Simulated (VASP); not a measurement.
# AlN (P6_3mc) in VASP: a series of runs

Runs on AlN. Level: r2SCAN. Tasks: single point, relaxation of cell and atoms.

Program: VASP 6.6.1. These are calculated values, not measurements. Logs are shortened: lines on timing, memory, paths and dates and some standing lists are left out, and cuts for length are marked.

### Step 1. The cell of the first run

The structure is hexagonal, space group P6_3mc (No. 186). Conventional cell: a = 3.107 Å, b = 3.107 Å, c = 4.979 Å, α = 90.00°, β = 90.00°, γ = 120.00°. Within 2.5 Å of Al (site symmetry 3m) lie 4 N at 1.89 to 1.90 Å. N (site symmetry 3m) has 4 Al at 1.89 to 1.90 Å within 2.5 Å.

### Step 2. Single point, r2SCAN

File POSCAR:

```
AlN
1.0
    3.1066970521      0.0000000000      0.0000000000
   -1.5533485260      2.6904785690      0.0000000000
    0.0000000000      0.0000000000      4.9785739316
Al N
2 2
Direct
    0.6666666667      0.3333333333      0.4992049920
    0.3333333333      0.6666666667      0.9992049920
    0.6666666667      0.3333333333      0.8807950080
    0.3333333333      0.6666666667      0.3807950080
```

File INCAR.step1:

```
PREC = Accurate
ENCUT = 520
ISMEAR = 0
SIGMA = 0.02
LREAL = F
LASPH = T
NELM = 100
NBANDS = 16
GGA = PE
ALGO = Normal
EDIFF = 1E-4
LWAVE = T
LCHARG = F
```

File INCAR.step2:

```
PREC = Accurate
ENCUT = 520
EDIFF = 1E-7
ISMEAR = 0
SIGMA = 0.02
LREAL = F
LASPH = T
NELM = 100
ALGO = Normal
ISIF = 2
LWAVE = F
LCHARG = F
METAGGA = R2SCAN
LMIXTAU = T
NBANDS = 16
ISTART = 1
```

File KPOINTS:

```
Automatic mesh
0
Gamma
  12 12 6
```

Potentials or basis: VASP PAW PBE potentials, release 64 (Al, N).

Command:

```
> cat potpaw_PBE.64/Al/POTCAR potpaw_PBE.64/N/POTCAR > POTCAR
> cp INCAR.step1 INCAR
> mpirun -np 1 vasp_std > vasp.out
> cp INCAR.step2 INCAR
> mpirun -np 1 vasp_std > vasp.out
```

OUTCAR:

```text
PREC = Accurate
   ENCUT = 520
   EDIFF = 1E-7
   ISMEAR = 0
   LREAL = F
   LASPH = T
   NELM = 100
   ISIF = 2
   METAGGA = R2SCAN
   ISTART = 1

 ion  position               nearest neighbor table
   1  0.667  0.333  0.499-   4 1.89   4 1.89   4 1.89   3 1.90   2 3.07   2 3.07   2 3.07   2 3.07
                             2 3.07   2 3.07
   2  0.333  0.667  0.999-   3 1.89   3 1.89   3 1.89   4 1.90   1 3.07   1 3.07   1 3.07   1 3.07
                             1 3.07   1 3.07
   3  0.667  0.333  0.881-   2 1.89   2 1.89   2 1.89   1 1.90
   4  0.333  0.667  0.381-   1 1.89   1 1.89   1 1.89   2 1.90

  LATTYP: Found a hexagonal cell.
 ALAT       =     3.1066970521
 C/A-ratio  =     1.6025295831

  Lattice vectors:

 A1 = (   3.1066970521,   0.0000000000,   0.0000000000)
 A2 = (  -1.5533485260,   2.6904785690,   0.0000000000)
 A3 = (   0.0000000000,   0.0000000000,   4.9785739316)

Analysis of symmetry for initial positions (statically):
=====================================================================
 Subroutine PRICEL returns:
 Original cell was already a primitive cell.

 Routine SETGRP: Setting up the symmetry group for a
 hexagonal supercell.

 Subroutine GETGRP returns: Found 12 space group operations
 (whereof  6 operations were pure point group operations)
 out of a pool of 24 trial point group operations.

The static configuration has the point symmetry C_3v.
 The point group associated with its full space group is C_6v.

Analysis of symmetry for dynamics (positions and initial velocities):
=====================================================================
 Subroutine PRICEL returns:
 Original cell was already a primitive cell.

 Routine SETGRP: Setting up the symmetry group for a
 hexagonal supercell.

 Subroutine GETGRP returns: Found 12 space group operations
 (whereof  6 operations were pure point group operations)
 out of a pool of 24 trial point group operations.

The dynamic configuration has the point symmetry C_3v.
 The point group associated with its full space group is C_6v.

 Subroutine INISYM returns: Found 12 space group operations
 (whereof  6 operations are pure point group operations),
 and found     1 'primitive' translations

----------------------------------------------------------------------------------------

                                     Primitive cell

  volume of cell :      41.6134

  direct lattice vectors                    reciprocal lattice vectors
     3.106697052  0.000000000  0.000000000     0.321885264  0.185840544  0.000000000
    -1.553348526  2.690478569  0.000000000     0.000000000  0.371681087  0.000000000
     0.000000000  0.000000000  4.978573932     0.000000000  0.000000000  0.200860731

  length of vectors
     3.106697052  3.106697052  4.978573932     0.371681087  0.371681087  0.200860731

  position of ions in fractional coordinates (direct lattice)
     0.666666667  0.333333333  0.499204992
     0.333333333  0.666666667  0.999204992
     0.666666667  0.333333333  0.880795008
     0.333333333  0.666666667  0.380795008

  ion indices of the primitive-cell ions
   primitive index   ion index
                 1           1
                 2           2
                 3           3
                 4           4

----------------------------------------------------------------------------------------

 KPOINTS: Automatic mesh

Automatic generation of k-mesh.
 Grid dimensions read from file:
 generate k-points for:   12   12    6

 Generating k-lattice:

  Cartesian coordinates                     Fractional coordinates (reciprocal lattice)
     0.026823772  0.015486712  0.000000000     0.083333333  0.000000000  0.000000000
     0.000000000  0.030973424  0.000000000     0.000000000  0.083333333  0.000000000
     0.000000000  0.000000000  0.033476789     0.000000000  0.000000000  0.166666667

  Length of vectors
     0.030973424  0.030973424  0.033476789

  Shift w.r.t. Gamma in fractional coordinates (k-lattice)
     0.000000000  0.000000000  0.000000000

 Subroutine IBZKPT returns following result:
 ===========================================

 Found     76 irreducible k-points:

 Following reciprocal coordinates:
            Coordinates               Weight
  0.000000  0.000000  0.000000      1.000000
  0.083333  0.000000  0.000000      6.000000
  0.166667  0.000000  0.000000      6.000000
  0.250000  0.000000  0.000000      6.000000
  0.333333  0.000000  0.000000      6.000000
  0.416667  0.000000  0.000000      6.000000
[... 16 lines left out ...]
  0.250000  0.000000  0.166667     12.000000
  0.333333  0.000000  0.166667     12.000000
 [... further k-points ...]
   k-points           NKPTS =     76   k-points in BZ     NKDIM =     76   number of bands    NBANDS=     16
   number of dos      NEDOS =    301   number of ions     NIONS =      4
   total plane-waves  NPLWV =  23040
   dimension x,y,z NGX =    24 NGY =   24 NGZ =   40
   dimension x,y,z NGXF=    48 NGYF=   48 NGZF=   80
   ions per type =               2   2
   NGX,Y,Z   is equivalent  to a cutoff of  12.84, 12.84, 13.36 a.u.
   NGXF,Y,Z  is equivalent  to a cutoff of  25.69, 25.69, 26.71 a.u.
 SYSTEM =  unknown system
   PREC   = accura    normal or accurate (medium, high low for compatibility)
   ISTART =      1    job   : 0-new  1-cont  2-samecut
   ICHARG =      0    charge: 1-file 2-atom 10-const
   ISPIN  =      1    spin polarized calculation?
   LNONCOLLINEAR =      F non collinear calculations
   LSORBIT =      F    spin-orbit coupling
   LASPH  =      T    aspherical Exc in radial PAW
   ENCUT  =  520.0 eV  38.22 Ry    6.18 a.u.   5.78  5.78  9.26*2*pi/ulx,y,z
   NELM   =    100;   NELMIN=  2; NELMDL=  0     # of ELM steps
   EDIFF  = 0.1E-06   stopping-criterion for ELM
   LREAL  =      F    real-space projection
   EDIFFG = 0.1E-05   stopping-criterion for IOM
   NSW    =      0    number of steps for IOM
   IBRION =     -1    ionic relax: 0-MD 1-quasi-New 2-CG
   NFREE  =      0    steps in history (QN), initial steepest desc. (CG)
   ISIF   =      2    stress and relaxation
   ISYM   =      2    0-nonsym 1-usesym 2-fastsym
   POTIM  = 0.5000    time-step for ionic-motion
   TEBEG  =    0.0;   TEEND  =   0.0 temperature during run
   PSTRESS=    0.0 pullay stress
   NELECT =      16.0000    total number of electrons
   NUPDOWN=      -1.0000    fix difference up-down
   EMIN   =  10.00;   EMAX   =-10.00  energy-range for DOS
   EFERMI =   0.00;   METHOD = LEGACY
   ISMEAR =     0;   SIGMA  =   0.02  broadening in eV -4-tet -1-fermi 0-gaus
   EFERMI_NEDOS =   21; number of points for ismear=-14 and -15
   IALGO  =     38    algorithm
   IMIX   =      4    mixing-type and parameters
     AMIX     =   0.40;   BMIX     =  1.00
     AMIX_MAG =   1.60;   BMIX_MAG =  1.00
  volume/ion in A,a.u.               =      10.40        70.21
  Fermi-wavevector in a.u.,A,eV,Ry     =   1.190430  2.249586 19.281122  1.417122
  Thomas-Fermi vector in A             =   2.326514
   LORBIT       =      0    0 simple, 1 ext, 2 COOP (PROOUT), +10 PAW based schemes
   METAGGA = R2SCAN    functional components
   LHFCALC =     F    Hartree Fock is set to
   AEXX    =    0.0000 exact exchange contribution
   IVDW    =     0    specifies the selected vdW correction
   LEPSILON=     F    determine dielectric tensor
   LRPA    =     F    only Hartree local field effects (RPA)
 non-spin polarized calculation
 Gauss-broadening in eV      SIGMA  =   0.02
  energy-cutoff  :      520.00
  volume of cell :       41.61
 maximum number of plane-waves:      1152
 NGX is ok and might be reduce to    24

 number of electron      15.9999996 magnetization

 Free energy of the ion-electron system (eV)
  ---------------------------------------------------
  ext. energy  EPLUGINS =         0.00000000
  ---------------------------------------------------
  free energy    TOTEN  =       -38.45646279 eV

  energy without entropy =      -38.45646279  energy(sigma->0) =      -38.45646279

 E-fermi :   6.0394     XC(G=0): -11.4167

 val. band max:        5.9174028413   @ k =   0.0000   0.0000   0.0000
 cond. band min:      10.8380478044   @ k =   0.0000   0.0000   0.0000
 fundamental gap:      4.9206449631
 Fermi energy:         6.0394193506

 k-point     1 :       0.0000    0.0000    0.0000
  band No.  band energies     occupation
      1     -10.0626      2.00000
      2      -7.9408      2.00000
      3      -0.1516      2.00000
      4       5.0336      2.00000
      5       5.0336      2.00000
      6       5.6943      2.00000
[... 8 lines left out ...]
     15      20.0418      0.00000
     16      20.0418      0.00000

 k-point     2 :       0.0833    0.0000    0.0000
  band No.  band energies     occupation
      1      -9.9733      2.00000
      2      -7.8907      2.00000
      3      -0.0439      2.00000
      4       4.6239      2.00000
      5       4.9145      2.00000
      6       5.2905      2.00000
[... 8 lines left out ...]
     15      20.1021      0.00000
     16      20.1039      0.00000

 k-point     3 :       0.1667    0.0000    0.0000
  band No.  band energies     occupation
      1      -9.7139      2.00000
      2      -7.7543      2.00000
      3       0.2735      2.00000
      4       3.6154      2.00000
      5       4.4117      2.00000
      6       4.6345      2.00000
[... 8 lines left out ...]
     15      19.2989      0.00000
     16      19.5742      0.00000

 k-point     4 :       0.2500    0.0000    0.0000
  band No.  band energies     occupation
      1      -9.3116      2.00000
      2      -7.5749      2.00000
      3       0.7808      2.00000
      4       2.4283      2.00000
      5       3.4304      2.00000
      6       4.3125      2.00000
[... 8 lines left out ...]
     15      19.0723      0.00000
     16      20.1970      0.00000
[... 324 lines left out ...]
 k-point    22 :       0.1667    0.0000    0.1667
  band No.  band energies     occupation
      1      -9.6120      2.00000
      2      -7.9313      2.00000
      3       0.5725      2.00000
      4       3.6836      2.00000
      5       4.1768      2.00000
      6       4.6928      2.00000
[... 8 lines left out ...]
     15      19.4476      0.00000
     16      19.7795      0.00000

 k-point    23 :       0.2500    0.0000    0.1667
  band No.  band energies     occupation
      1      -9.2175      2.00000
      2      -7.7231      2.00000
      3       0.9235      2.00000
      4       2.5930      2.00000
      5       3.2495      2.00000
      6       4.3804      2.00000
[... 8 lines left out ...]
     15      19.3412      0.00000
     16      20.2730      0.00000

 k-point    24 :       0.3333    0.0000    0.1667
  band No.  band energies     occupation
      1      -8.7404      2.00000
      2      -7.5343      2.00000
      3       0.9527      2.00000
      4       1.9310      2.00000
      5       2.5409      2.00000
      6       4.1067      2.00000
[... 8 lines left out ...]
     15      19.4227      0.00000
     16      21.3270      0.00000

 [... further k-points ...]

------------------------ aborting loop because EDIFF is reached ----------------------------------------

  FORCE on cell =-STRESS in cart. coord.  units (eV):
  Direction    XX          YY          ZZ          XY          YZ          ZX
  --------------------------------------------------------------------------------------
  -------------------------------------------------------------------------------------
  Total       -0.1024534     -0.1024534     -0.0949004     -0.0000000      0.0000000      0.0000000
  in kB       -3.9446045     -3.9446045     -3.6538020     -0.0000000      0.0000000      0.0000000
  external PRESSURE =      -3.8476703 kB  Pullay stress =       0.0000000 kB

 VOLUME and BASIS-vectors are now :
 -----------------------------------------------------------------------------
  energy-cutoff  :      520.00
  volume of cell :       41.61
      direct lattice vectors                 reciprocal lattice vectors
     3.106697052  0.000000000  0.000000000     0.321885264  0.185840544  0.000000000
    -1.553348526  2.690478569  0.000000000     0.000000000  0.371681087  0.000000000
     0.000000000  0.000000000  4.978573932     0.000000000  0.000000000  0.200860731

 POSITION                                       TOTAL-FORCE (eV/Angst)
 -----------------------------------------------------------------------------------
      1.55335      0.89683      2.48533         0.000000      0.000000     -0.003370
     -0.00000      1.79365      4.97462        -0.000000     -0.000000     -0.003370
      1.55335      0.89683      4.38510         0.000000      0.000000      0.003370
     -0.00000      1.79365      1.89582         0.000000      0.000000      0.003370
 -----------------------------------------------------------------------------------
    total drift:                               -0.000000     -0.000000     -0.025622

  FREE ENERGIE OF THE ION-ELECTRON SYSTEM (eV)
  ---------------------------------------------------
  free  energy   TOTEN  =       -38.4564627859 eV

  energy  without entropy=      -38.4564627859  energy(sigma->0) =      -38.45646279
```

Wall time 4 min (1 thread of Oxide Virtual Turin-like, shared host); peak memory 0.16 GiB.

What came out:

* Free energy: -38.4565 eV
* Pressure: -0.4 GPa
* Largest force: 0.003 eV/Å
* Band gap on the k mesh: 4.92 eV

Forces in eV/Å, atoms in the order of the input:
```
Al   0.000  0.000 -0.003
Al   0.000  0.000 -0.003
N    0.000  0.000  0.003
N    0.000  0.000  0.003
```

Caveat: the PAW data sets were made with another functional, which shifts forces and pressure a little. A k mesh can miss the band edges.

(Part 1 of 2 ends here.)
